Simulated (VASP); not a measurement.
# TlRe3 (Pm-3m) in VASP: further runs

Runs on TlRe3. Level: PBE. Tasks: single point, relaxation of cell and atoms.

Everything below comes from runs of VASP 6.6.1. Logs are shortened: lines on timing, memory, paths and dates and some standing lists are left out, and cuts for length are marked.

### Step 1. The cell of the first run

The structure is cubic, space group Pm-3m (No. 221). The conventional cell has a = 4.039 Å, b = 4.039 Å, c = 4.039 Å, α = 90.00°, β = 90.00°, γ = 90.00°. Within 3.8 Å of Tl (site symmetry m-3m) lie 12 Re at 2.86 Å. Within 3.8 Å of Re (site symmetry 4/mmm) lie 8 Re at 2.86 Å and 4 Tl at 2.86 Å. Within 3.8 Å of Re (site symmetry 4/mmm) lie 4 Tl at 2.86 Å and 8 Re at 2.86 Å.

### Step 2. Single point, PBE

Input file INCAR:

```
SYSTEM = TlRe3
PREC = Accurate
ENCUT = 600
EDIFF = 1E-6
ISMEAR = 0
SIGMA = 0.1
LREAL = .FALSE.
LASPH = .TRUE.
NELM = 120
ALGO = Normal
ISIF = 2
LWAVE = .FALSE.
LCHARG = .FALSE.
GGA = PE
NBANDS = 44
GGA_COMPAT = .FALSE.
```

Input file KPOINTS:

```
regular mesh
0
G
  6 6 4
  0 0 0
```

Input file POSCAR:

```
TlRe3
1.0
    4.0393064572      0.0000000000      0.0000000000
    0.0000000000      4.0393064572      0.0000000000
    0.0000000000      0.0000000000      8.0786129145
Tl Re
2 6
Direct
    0.0000000000      0.0000000000      0.5000000000
    0.0000000000      0.0000000000      0.0000000000
    0.0000000000      0.5000000000      0.2500000000
    0.0000000000      0.5000000000      0.7500000000
    0.5000000000      0.0000000000      0.2500000000
    0.5000000000      0.0000000000      0.7500000000
    0.5000000000      0.5000000000      0.5000000000
    0.5000000000      0.5000000000      0.0000000000
```

Potentials or basis: VASP PAW PBE potentials, release 64 (Tl_d, Re).

Command:

```
$ cat potpaw_PBE.64/Tl_d/POTCAR potpaw_PBE.64/Re/POTCAR > POTCAR
$ mpirun -np 1 vasp_std > vasp.out
```

OUTCAR:

```text
SYSTEM = TlRe3
   PREC = Accurate
   ENCUT = 600
   EDIFF = 1E-6
   ISMEAR = 0
   LREAL = .FALSE.
   LASPH = .TRUE.
   NELM = 120
   ISIF = 2
   GGA = PE

 ion  position               nearest neighbor table
   1  0.000  0.000  0.500-   7 2.86   7 2.86   7 2.86   7 2.86   3 2.86   3 2.86   4 2.86   4 2.86
                             5 2.86   6 2.86   5 2.86   6 2.86   2 4.04   2 4.04
   2  0.000  0.000  0.000-   8 2.86   8 2.86   8 2.86   8 2.86   3 2.86   3 2.86   4 2.86   4 2.86
                             5 2.86   6 2.86   5 2.86   6 2.86   1 4.04   1 4.04
   3  0.000  0.500  0.250-   5 2.86   5 2.86   5 2.86   5 2.86   8 2.86   1 2.86   2 2.86   2 2.86
                             1 2.86   7 2.86   8 2.86   7 2.86
   4  0.000  0.500  0.750-   6 2.86   6 2.86   6 2.86   6 2.86   8 2.86   1 2.86   2 2.86   2 2.86
                             1 2.86   7 2.86   8 2.86   7 2.86
   5  0.500  0.000  0.250-   3 2.86   3 2.86   3 2.86   3 2.86   8 2.86   2 2.86   7 2.86   8 2.86
                             1 2.86   2 2.86   1 2.86   7 2.86
   6  0.500  0.000  0.750-   4 2.86   4 2.86   4 2.86   4 2.86   8 2.86   2 2.86   7 2.86   8 2.86
                             1 2.86   2 2.86   1 2.86   7 2.86
   7  0.500  0.500  0.500-   1 2.86   1 2.86   1 2.86   1 2.86   6 2.86   3 2.86   5 2.86   6 2.86
                             4 2.86   3 2.86   4 2.86   5 2.86
   8  0.500  0.500  0.000-   2 2.86   2 2.86   2 2.86   2 2.86   6 2.86   3 2.86   5 2.86   6 2.86
                             4 2.86   3 2.86   4 2.86   5 2.86

  LATTYP: Found a simple tetragonal cell.
 ALAT       =     4.0393064572
 C/A-ratio  =     2.0000000000

  Lattice vectors:

 A1 = (   4.0393064572,   0.0000000000,   0.0000000000)
 A2 = (   0.0000000000,   4.0393064572,   0.0000000000)
 A3 = (   0.0000000000,   0.0000000000,   8.0786129145)

Analysis of symmetry for initial positions (statically):
=====================================================================
 Subroutine PRICEL returns following result:

  LATTYP: Found a simple cubic cell.
 ALAT       =     4.0393064572

  Lattice vectors:

 A1 = (   4.0393064572,   0.0000000000,   0.0000000000)
 A2 = (   0.0000000000,   4.0393064572,   0.0000000000)
 A3 = (   0.0000000000,   0.0000000000,   4.0393064573)

   2 primitive cells build up your supercell.

 Routine SETGRP: Setting up the symmetry group for a
 simple tetragonal supercell.

 Subroutine GETGRP returns: Found 16 space group operations
 (whereof 16 operations were pure point group operations)
 out of a pool of 16 trial point group operations.

The static configuration has the point symmetry D_4h.

Analysis of symmetry for dynamics (positions and initial velocities):
=====================================================================
 Subroutine PRICEL returns following result:

  LATTYP: Found a simple cubic cell.
 ALAT       =     4.0393064572

  Lattice vectors:

 A1 = (   4.0393064572,   0.0000000000,   0.0000000000)
 A2 = (   0.0000000000,   4.0393064572,   0.0000000000)
 A3 = (   0.0000000000,   0.0000000000,   4.0393064573)

   2 primitive cells build up your supercell.

 Routine SETGRP: Setting up the symmetry group for a
 simple tetragonal supercell.

 Subroutine GETGRP returns: Found 16 space group operations
 (whereof 16 operations were pure point group operations)
 out of a pool of 16 trial point group operations.

The dynamic configuration has the point symmetry D_4h.

 Subroutine INISYM returns: Found 16 space group operations
 (whereof 16 operations are pure point group operations),
 and found     2 'primitive' translations

----------------------------------------------------------------------------------------

                                     Primitive cell

  volume of cell :      65.9053

  direct lattice vectors                    reciprocal lattice vectors
     4.039306457  0.000000000  0.000000000     0.247567252  0.000000000  0.000000000
     0.000000000  4.039306457  0.000000000     0.000000000  0.247567252  0.000000000
     0.000000000  0.000000000  4.039306457     0.000000000  0.000000000  0.247567252

  length of vectors
     4.039306457  4.039306457  4.039306457     0.247567252  0.247567252  0.247567252

  position of ions in fractional coordinates (direct lattice)
     0.000000000  0.000000000  1.000000000
     0.000000000  0.500000000  0.500000000
     0.500000000  0.000000000  0.500000000
     0.500000000  0.500000000  1.000000000

  ion indices of the primitive-cell ions
   primitive index   ion index
                 1           1
                 2           3
                 3           5
                 4           7

----------------------------------------------------------------------------------------

 KPOINTS: regular mesh

Automatic generation of k-mesh.
 Grid dimensions read from file:
 generate k-points for:    6    6    4

 Generating k-lattice:

  Cartesian coordinates                     Fractional coordinates (reciprocal lattice)
     0.041261209  0.000000000  0.000000000     0.166666667  0.000000000  0.000000000
     0.000000000  0.041261209  0.000000000     0.000000000  0.166666667  0.000000000
     0.000000000  0.000000000  0.030945907     0.000000000  0.000000000  0.250000000

  Length of vectors
     0.041261209  0.041261209  0.030945907

  Shift w.r.t. Gamma in fractional coordinates (k-lattice)
     0.000000000  0.000000000  0.000000000

 Subroutine IBZKPT returns following result:
 ===========================================

 Found     30 irreducible k-points:

 Following reciprocal coordinates:
            Coordinates               Weight
  0.000000  0.000000  0.000000      1.000000
  0.166667  0.000000  0.000000      4.000000
  0.333333  0.000000  0.000000      4.000000
  0.500000  0.000000  0.000000      2.000000
  0.166667  0.166667  0.000000      4.000000
  0.333333  0.166667  0.000000      8.000000
[... 16 lines left out ...]
  0.333333  0.000000  0.500000      4.000000
  0.500000  0.000000  0.500000      2.000000
 [... further k-points ...]
   k-points           NKPTS =     30   k-points in BZ     NKDIM =     30   number of bands    NBANDS=     44
   number of dos      NEDOS =    301   number of ions     NIONS =      8
   total plane-waves  NPLWV =  71680
   dimension x,y,z NGX =    32 NGY =   32 NGZ =   70
   dimension x,y,z NGXF=    64 NGYF=   64 NGZF=  140
   ions per type =               2   6
   NGX,Y,Z   is equivalent  to a cutoff of  13.17, 13.17, 14.40 a.u.
   NGXF,Y,Z  is equivalent  to a cutoff of  26.34, 26.34, 28.81 a.u.
 SYSTEM =  TlRe3
   PREC   = accura    normal or accurate (medium, high low for compatibility)
   ISTART =      0    job   : 0-new  1-cont  2-samecut
   ICHARG =      2    charge: 1-file 2-atom 10-const
   ISPIN  =      1    spin polarized calculation?
   LNONCOLLINEAR =      F non collinear calculations
   LSORBIT =      F    spin-orbit coupling
   LASPH  =      T    aspherical Exc in radial PAW
   ENCUT  =  600.0 eV  44.10 Ry    6.64 a.u.   8.07  8.07 16.13*2*pi/ulx,y,z
   NELM   =    120;   NELMIN=  2; NELMDL= -5     # of ELM steps
   EDIFF  = 0.1E-05   stopping-criterion for ELM
   LREAL  =      F    real-space projection
   EDIFFG = 0.1E-04   stopping-criterion for IOM
   NSW    =      0    number of steps for IOM
   IBRION =     -1    ionic relax: 0-MD 1-quasi-New 2-CG
   NFREE  =      0    steps in history (QN), initial steepest desc. (CG)
   ISIF   =      2    stress and relaxation
   ISYM   =      2    0-nonsym 1-usesym 2-fastsym
   POTIM  = 0.5000    time-step for ionic-motion
   TEBEG  =    0.0;   TEEND  =   0.0 temperature during run
   PSTRESS=    0.0 pullay stress
   NELECT =      68.0000    total number of electrons
   NUPDOWN=      -1.0000    fix difference up-down
   EMIN   =  10.00;   EMAX   =-10.00  energy-range for DOS
   EFERMI =   0.00;   METHOD = LEGACY
   ISMEAR =     0;   SIGMA  =   0.10  broadening in eV -4-tet -1-fermi 0-gaus
   EFERMI_NEDOS =   21; number of points for ismear=-14 and -15
   IALGO  =     38    algorithm
   IMIX   =      4    mixing-type and parameters
     AMIX     =   0.40;   BMIX     =  1.00
     AMIX_MAG =   1.60;   BMIX_MAG =  1.00
  volume/ion in A,a.u.               =      16.48       111.19
  Fermi-wavevector in a.u.,A,eV,Ry     =   1.312989  2.481189 23.455620  1.723939
  Thomas-Fermi vector in A             =   2.443343
   LORBIT       =      0    0 simple, 1 ext, 2 COOP (PROOUT), +10 PAW based schemes
   GGA     = PE    functional components
   LHFCALC =     F    Hartree Fock is set to
   AEXX    =    0.0000 exact exchange contribution
   IVDW    =     0    specifies the selected vdW correction
   LEPSILON=     F    determine dielectric tensor
   LRPA    =     F    only Hartree local field effects (RPA)
 non-spin polarized calculation
 Gauss-broadening in eV      SIGMA  =   0.10
  energy-cutoff  :      600.00
  volume of cell :      131.81
 maximum number of plane-waves:      4464
   NGX = 17   NGY = 17   NGZ = 33

 number of electron      67.9999998 magnetization

 Free energy of the ion-electron system (eV)
  ---------------------------------------------------
  ext. energy  EPLUGINS =         0.00000000
  ---------------------------------------------------
  free energy    TOTEN  =       -70.19517021 eV

  energy without entropy =      -70.12880625  energy(sigma->0) =      -70.16198823

 E-fermi :   8.9598     XC(G=0): -13.1338

 val. band max:        8.9574212280   @ k =   0.0000   0.0000   0.0000
 cond. band min:       8.9623773561   @ k =   0.0000   0.0000   0.0000
 fundamental gap:      0.0049561281
 Fermi energy:         8.9598393930

 k-point     1 :       0.0000    0.0000    0.0000
  band No.  band energies     occupation
      1      -3.7261      2.00000
      2      -3.7258      2.00000
      3      -3.5787      2.00000
      4      -3.5787      2.00000
      5      -3.5764      2.00000
      6      -3.5395      2.00000
[... 36 lines left out ...]
     43      12.3468      0.00000
     44      12.4733      0.00000

 k-point     2 :       0.1667    0.0000    0.0000
  band No.  band energies     occupation
      1      -3.6796      2.00000
      2      -3.6494      2.00000
      3      -3.5668      2.00000
      4      -3.5348      2.00000
      5      -3.5326      2.00000
      6      -3.5010      2.00000
[... 36 lines left out ...]
     43      11.5558      0.00000
     44      12.2356      0.00000

 k-point     3 :       0.3333    0.0000    0.0000
  band No.  band energies     occupation
      1      -3.5865      2.00000
      2      -3.5749      2.00000
      3      -3.5429      2.00000
      4      -3.5011      2.00000
      5      -3.4437      2.00000
      6      -3.4432      2.00000
[... 36 lines left out ...]
     43      10.6936      0.00000
     44      12.5382      0.00000

 k-point     4 :       0.5000    0.0000    0.0000
  band No.  band energies     occupation
      1      -3.6280      2.00000
      2      -3.5399      2.00000
      3      -3.5308      2.00000
      4      -3.4277      2.00000
      5      -3.4200      2.00000
      6      -3.3996      2.00000
[... 882 lines left out ...]
     43      11.6667      0.00000
     44      11.6682      0.00000

 k-point    23 :       0.3333    0.0000    0.5000
  band No.  band energies     occupation
      1      -3.5572      2.00000
      2      -3.5572      2.00000
      3      -3.4741      2.00000
      4      -3.4741      2.00000
      5      -3.4643      2.00000
      6      -3.4643      2.00000
[... 36 lines left out ...]
     43      10.9822      0.00000
     44      10.9852      0.00000

 k-point    24 :       0.5000    0.0000    0.5000
  band No.  band energies     occupation
      1      -3.5188      2.00000
      2      -3.5188      2.00000
      3      -3.4699      2.00000
      4      -3.4699      2.00000
      5      -3.4665      2.00000
      6      -3.4665      2.00000
[... 36 lines left out ...]
     43      10.8289      0.00000
     44      10.8298      0.00000

 [... further k-points ...]

------------------------ aborting loop because EDIFF is reached ----------------------------------------

  FORCE on cell =-STRESS in cart. coord.  units (eV):
  Direction    XX          YY          ZZ          XY          YZ          ZX
  --------------------------------------------------------------------------------------
  -------------------------------------------------------------------------------------
  Total       -0.0456492     -0.0456492     -0.0525316      0.0000000     -0.0000000      0.0000000
  in kB       -0.5548727     -0.5548727     -0.6385298      0.0000000     -0.0000000      0.0000000
  external PRESSURE =      -0.5827584 kB  Pullay stress =       0.0000000 kB

 VOLUME and BASIS-vectors are now :
 -----------------------------------------------------------------------------
  energy-cutoff  :      600.00
  volume of cell :      131.81
      direct lattice vectors                 reciprocal lattice vectors
     4.039306457  0.000000000  0.000000000     0.247567252  0.000000000  0.000000000
     0.000000000  4.039306457  0.000000000     0.000000000  0.247567252  0.000000000
     0.000000000  0.000000000  8.078612915     0.000000000  0.000000000  0.123783626

 POSITION                                       TOTAL-FORCE (eV/Angst)
 -----------------------------------------------------------------------------------
      0.00000      0.00000      4.03931         0.000000      0.000000      0.000000
      0.00000      0.00000      0.00000         0.000000      0.000000      0.000000
      0.00000      2.01965      2.01965         0.000000      0.000000      0.000000
      0.00000      2.01965      6.05896         0.000000      0.000000      0.000000
      2.01965      0.00000      2.01965         0.000000     -0.000000      0.000000
      2.01965      0.00000      6.05896         0.000000     -0.000000      0.000000
      2.01965      2.01965      4.03931        -0.000000     -0.000000      0.000000
      2.01965      2.01965      0.00000         0.000000      0.000000     -0.000000
 -----------------------------------------------------------------------------------
    total drift:                                0.000000      0.000000     -0.000000

  FREE ENERGIE OF THE ION-ELECTRON SYSTEM (eV)
  ---------------------------------------------------
  free  energy   TOTEN  =       -70.1951702147 eV

  energy  without entropy=      -70.1288062545  energy(sigma->0) =      -70.16198823
```

It took 5.5 min on 1 thread of Intel Xeon 8481C, shared host; peak memory 0.35 GiB.

Results:

```yaml
Free_energy: -70.1952 eV
Pressure: -0.1 GPa
Band_gap_on_the_k_mesh: zero (bands 34 and 35 overlap by 1.35 eV)
```

Caveat: spin-orbit coupling is left out, which moves the levels of the heavy elements.

### Step 3. Relaxation of cell and atoms, PBE

Input file INCAR:

```
SYSTEM = TlRe3
PREC = Accurate ; ENCUT = 600
EDIFF = 1E-7 ; ISMEAR = 0
SIGMA = 0.1 ; LREAL = .FALSE.
LASPH = .TRUE. ; NELM = 120
ALGO = Normal ; ISIF = 3
LWAVE = .FALSE. ; LCHARG = .FALSE.
GGA = PE ; IBRION = 2
NSW = 90 ; EDIFFG = -0.04
GGA_COMPAT = .FALSE. ; NELMIN = 4
```

Input file KPOINTS:

```
regular mesh
0
G
  4 4 4
  0 0 0
```

Input file POSCAR:

```
TlRe3
1.0
    4.1316190794      0.0000000000      0.0000000000
    0.0000000000      4.1316190794      0.0000000000
    0.0000000000      0.0000000000      4.1316190794
Tl Re
1 3
Direct
    0.0000000000      0.0000000000      0.0000000000
    0.0000000000      0.5000000000      0.5000000000
    0.5000000000      0.0000000000      0.5000000000
    0.5000000000      0.5000000000      0.0000000000
```

Potentials or basis: VASP PAW PBE potentials, release 64 (Tl_d, Re).

Command:

```
$ cat potpaw_PBE.64/Tl_d/POTCAR potpaw_PBE.64/Re/POTCAR > POTCAR
$ mpirun -np 1 vasp_std > vasp.out
```

Wall time 3.3 min (1 thread of Intel Xeon 8481C, shared host); peak memory 0.23 GiB.

Results (log left out):

| Quantity | Value |
| --- | --- |
| Free energy | -35.1113 eV |
| Relaxed volume | 16.50 Å³/atom |
| Relaxed cell | a = 4.042 Å, b = 4.042 Å, c = 4.042 Å, α = 90.00°, β = 90.00°, γ = 90.00° |
| Space group after relaxing (to 0.1 Å) | Pm-3m (No. 221) |
| Energy gained by relaxing | 55.7 meV/atom |
| Ionic steps | 4 |
| Pressure after relaxing | -0.3 GPa |
| Band gap on the k mesh | zero (bands 17 and 18 overlap by 1.39 eV) |

Step by step:
```csv
step,energy change (eV),largest force (eV/Å),pressure (GPa),volume (Å³)
1,0.0000,0.0000,-14.55,70.53
2,1.6506,0.0000,67.20,55.42
3,-0.2217,0.0000,-1.18,66.25
4,-0.2228,0.0000,-0.28,66.01
```

Final structure:
```
CELL_PARAMETERS angstrom
4.04151 0.00000 0.00000
0.00000 4.04151 0.00000
0.00000 0.00000 4.04151
ATOMIC_POSITIONS crystal
Tl 0.00000 0.00000 0.00000
Re 0.00000 0.50000 0.50000
Re 0.50000 0.00000 0.50000
Re 0.50000 0.50000 0.00000
```

Levels at points of the mesh, in eV from the Fermi level:
```
           k point  band 13  band 14  band 15  band 16  band 17  band 18  band 19  band 20  band 21
(0.00, 0.00, 0.00)    -0.09    -0.09    -0.09    -0.07    -0.07    -0.07     1.47     1.47     2.63
(0.50, 0.00, 0.00)    -1.96    -1.96    -1.90    -0.86    -0.73    -0.45    -0.40    -0.40     1.56
(0.50, 0.50, 0.00)    -3.41    -1.75    -1.75    -0.88    -0.84    -0.84    -0.25     0.24     0.41
(0.50, 0.50, 0.50)    -2.36    -2.36    -2.36    -0.40    -0.28    -0.28    -0.28     0.55     0.55
```

Caveat: the k points lie up to 0.39 Å⁻¹ apart in the final cell, too coarse for converged energies and pressures of a metal; spin-orbit coupling is left out, which moves the levels of the heavy elements.

The gap in the log of VASP goes by the Fermi energy; the results here count the filled bands.